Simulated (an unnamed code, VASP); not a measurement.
## Fe in VASP and in the unnamed code

The input POSCAR:

```
Fe
1.0
    1.4984397099      0.0000000000      1.9651051623
   -1.4984397099      1.9417396906      0.0000000000
   -2.9968794198     -1.9417396906      1.9651051623
Fe
2
Direct
    0.0000000000      0.0000000000      0.0000000000
    0.5000000000      0.5000000000      0.5000000000
```

The input INCAR.step1:

```
PREC = Accurate ; ENCUT = 660
ISMEAR = -1 ; SIGMA = 0.1
LREAL = F ; LASPH = T
NELM = 120 ; NBANDS = 15
GGA = PE ; ALGO = Normal
EDIFF = 1E-5 ; LWAVE = T
LCHARG = F ; GGA_COMPAT = F
```

File INCAR.step2:

```
PREC = Accurate ; ENCUT = 660
EDIFF = 1E-6 ; ISMEAR = -1
SIGMA = 0.1 ; LREAL = F
LASPH = T ; NELM = 120
ALGO = Normal ; ISIF = 2
LWAVE = F ; LCHARG = T
METAGGA = R2SCAN ; LMIXTAU = T
LELF = T ; LVHAR = T
NBANDS = 15 ; ISTART = 1
GGA_COMPAT = F
```

File KPOINTS:

```
regular mesh
0
Gamma
  11 11 7
```

Input for the unnamed code:

```yaml
crystal:
  lattice:
    - [1.4984397099, 0.0, 1.9651051623]
    - [-1.4984397099, 1.9417396906, 0.0]
    - [-2.9968794198, -1.9417396906, 1.9651051623]
  atoms:
    - { symbol: Fe, position: [0.0, 0.0, 0.0] }
    - { symbol: Fe, position: [0.5, 0.5, 0.5] }
kpoints:
  mp_grid: { grid: [11, 11, 7] }
scf:
  occupations: { method: fermi_dirac, width: 0.1 }
  lower_state_search: "off"
hamiltonian:
  xc: r2scan
  pseudopotentials: { kind: paw }
output:
  forces: true
  stress: true
  eigenvalues: true
```

Alike in both runs: task single point; functional r2SCAN; k mesh 11 × 11 × 7; occupations fermi-dirac, width 0.1 eV; no spin polarisation.

|  | VASP | unnamed code |
| --- | --- | --- |
| version | VASP 6.6.1 | unnamed code |
| potentials or method | VASP PAW PBE potentials, release 64 (Fe) | PAW with the unnamed code's default frozen-core files, scalar-relativistic |
| plane-wave cutoff (eV) | 660 | 500 |
| valence electrons in the cell | 16 | 32 |

|  | VASP | unnamed code | unnamed code less VASP |
| --- | --- | --- | --- |
| pressure (GPa) | -26.8 | -27.3 | -0.58 |
| traceless stress, the component that is largest in VASP (GPa) | 12.11 | 12.34 | +0.236 |

VASP's potentials were made for PBE, not for r2SCAN. With one functional, cell and mesh, what is left measures potentials, basis and numerics. VASP's potentials hold 16 valence electrons a cell and the unnamed code's 32, so a difference there can come from the potentials and not from the codes.

Time and hardware:

|  | VASP | unnamed code |
| --- | --- | --- |
| wall time | not given | 22 s |
| run on | 1 core | 1 thread |
| processor | virtual AMD Turin | Intel Xeon Platinum 8488C (Sapphire Rapids) |
| launch command | `mpirun -np 1 vasp_std > vasp.out` | `dft run input.yaml --threads 1 --pin off --max-ram 3072MiB --backend cpu --events-out ev --progress --plain --runs-dir out` |

Each run was timed once on a host shared with other jobs, which can slow it. A run may also have computed things that aren't shown. The unnamed code was a development build.
